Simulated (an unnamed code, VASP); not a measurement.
# Al2Ru: VASP beside the unnamed code

```
CELL_PARAMETERS angstrom
0.00000 3.92756 4.31786
2.17871 0.00000 4.31786
2.17871 3.92756 0.00000
ATOMIC_POSITIONS crystal
Al 0.07890 0.42110 0.07890
Al 0.42110 0.07890 0.42110
Al 0.17110 0.82890 0.17110
Al 0.82890 0.17110 0.82890
Ru 0.75000 0.75000 0.75000
Ru 0.50000 0.50000 0.50000
```

Change from the starting cell: volume 12.316 Å^3 an atom, stretch along a over the lengths across it, relative to the relaxed cell 0.9415.

Alike in both runs: task single point; functional LDA; k mesh 10 × 10 × 10; occupations gaussian, width 0.03 eV; no spin polarisation.

|  | VASP | unnamed code |
| --- | --- | --- |
| version | VASP 6.6.1 | unnamed code |
| potentials or method | VASP PAW LDA potentials, release 64 (Al, Ru_pv), cutoff 520 eV | scalar-relativistic, plane waves, PAW |
| valence electrons in the cell | 40 | 44 |

|  | VASP | unnamed code | unnamed code less VASP |
| --- | --- | --- | --- |
| gap on the k mesh at the Fermi level (eV) | none | none | - |
| pressure (GPa) | 20.7 | 20.0 | -0.69 |
| traceless stress, the component that is largest in VASP (GPa) | 14.97 | 14.91 | -0.060 |
| rms of the force components (eV/Å) | 0.172 | 0.169 | -0.0022 |

LDA's correlation is that of Perdew and Zunger in VASP and of Perdew and Wang (1992) in the unnamed code. Atom by atom the forces differ by 0.002 eV/Å (rms over components). A gap of «none» marks a metal or a gap that the smearing closes. VASP's potentials hold 40 valence electrons a cell and the unnamed code's 44, so a difference there can come from the potentials and not from the codes.

Time and hardware:

|  | VASP | unnamed code |
| --- | --- | --- |
| wall time | not given | 16 s |
| run on | 1 core | 4 threads |
| processor | AMD EPYC 7R13 | Arm Neoverse N1 |
| launch command | `mpirun -np 1 vasp_std > vasp.out` | `dft run input.yaml --threads 4 --pin off --max-ram 8192MiB --backend cpu --events-out ev --progress --plain --runs-dir out` |

Each run was timed once on a host shared with other jobs, which can slow it. A run may also have computed things that aren't shown. The unnamed code was a development build.
